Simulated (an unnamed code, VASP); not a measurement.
## One calculation of BN, two programs

Contents of POSCAR:

```
BN
1.0
    2.6156649703      0.0000000000      0.0000000000
   -1.3078324851      2.2652323120      0.0000000000
    0.0000000000      0.0000000000      3.9802280602
B N
2 2
Direct
    0.6666666667      0.3333333333      0.9997995909
    0.3333333333      0.6666666667      0.4997995909
    0.6666666667      0.3333333333      0.6252004091
    0.3333333333      0.6666666667      0.1252004091
```

File INCAR.step1:

```
ALGO = Normal
EDIFF = 1E-5
ENCUT = 1460
GGA = PE
GGA_COMPAT = False
ISMEAR = 0
LASPH = True
LCHARG = False
LREAL = False
LWAVE = True
NBANDS = 16
NELM = 120
PREC = Accurate
SIGMA = 0.05
```

File INCAR.step2:

```
ALGO = Normal
EDIFF = 1E-6
ENCUT = 1460
GGA_COMPAT = False
ISIF = 2
ISMEAR = 0
ISTART = 1
LASPH = True
LCHARG = True
LELF = True
LMIXTAU = True
LREAL = False
LVHAR = True
LWAVE = False
METAGGA = R2SCAN
NBANDS = 16
NELM = 120
PREC = Accurate
SIGMA = 0.05
```

File KPOINTS:

```
k-points
0
Gamma
  12 12 6
```

Input for the unnamed code:

```yaml
crystal:
  lattice:
    - [2.6156649703, 0.0, 0.0]
    - [-1.3078324851, 2.265232312, 0.0]
    - [0.0, 0.0, 3.9802280602]
  atoms:
    - { symbol: B, position: [0.6666666667, 0.3333333333, 0.9997995909] }
    - { symbol: B, position: [0.3333333333, 0.6666666667, 0.4997995909] }
    - { symbol: "N", position: [0.6666666667, 0.3333333333, 0.6252004091] }
    - { symbol: "N", position: [0.3333333333, 0.6666666667, 0.1252004091] }
basis:
  ecutwfc: 500
kpoints:
  mp_grid: { grid: [12, 12, 6] }
hamiltonian:
  xc: r2scan
scf:
  occupations: { method: gaussian, width: 0.05 }
output:
  forces: true
  stress: true
  eigenvalues: true
```

Alike in both runs: task single point; functional r2SCAN; k mesh 12 × 12 × 6; occupations gaussian, width 0.05 eV; no spin polarisation.

```csv
,VASP,unnamed code
version,VASP 6.6.1,unnamed code
potentials or method,"VASP PAW PBE potentials, release 64 (B_h, N_h)","scalar-relativistic, plane waves, PAW"
plane-wave cutoff (eV),1460,500
valence electrons in the cell,16,16
```

The unnamed code gave:

- gap on the k mesh at the Fermi level (eV): 6.03
- least direct gap on the mesh (eV): 8.16
- pressure (GPa): 4.0
- traceless stress, the component that is largest in VASP (GPa): 58.39
- rms of the force components (eV/Å): 0.202

Task: What did VASP give for the same quantities?

Result: gap on the k mesh at the Fermi level (eV): 6.02; least direct gap on the mesh (eV): 8.16; pressure (GPa): 3.6; traceless stress, the component that is largest in VASP (GPa): 58.52; rms of the force components (eV/Å): 0.203.

VASP's potentials were made for PBE, not for r2SCAN. Atom by atom the forces differ by 0.001 eV/Å (rms over components).

Run times:

|  | unnamed code | VASP |
| --- | --- | --- |
| wall time | 4.4 s | not given |
| run on | 1 thread | 1 core |
| processor | Arm Neoverse V2 | Intel Xeon Platinum 8259CL (Skylake/Cascade Lake) |
| launch command | `dft run input.yaml --threads 1 --pin off --max-ram 2560MiB --backend cpu --events-out ev --progress --plain --runs-dir out` | `mpirun -np 1 vasp_std > vasp.out` |

Each time is that of a single run on a shared host, so it is rough. A run may also have computed things that aren't shown. The unnamed code was a development build. These times show the scale of the cost.
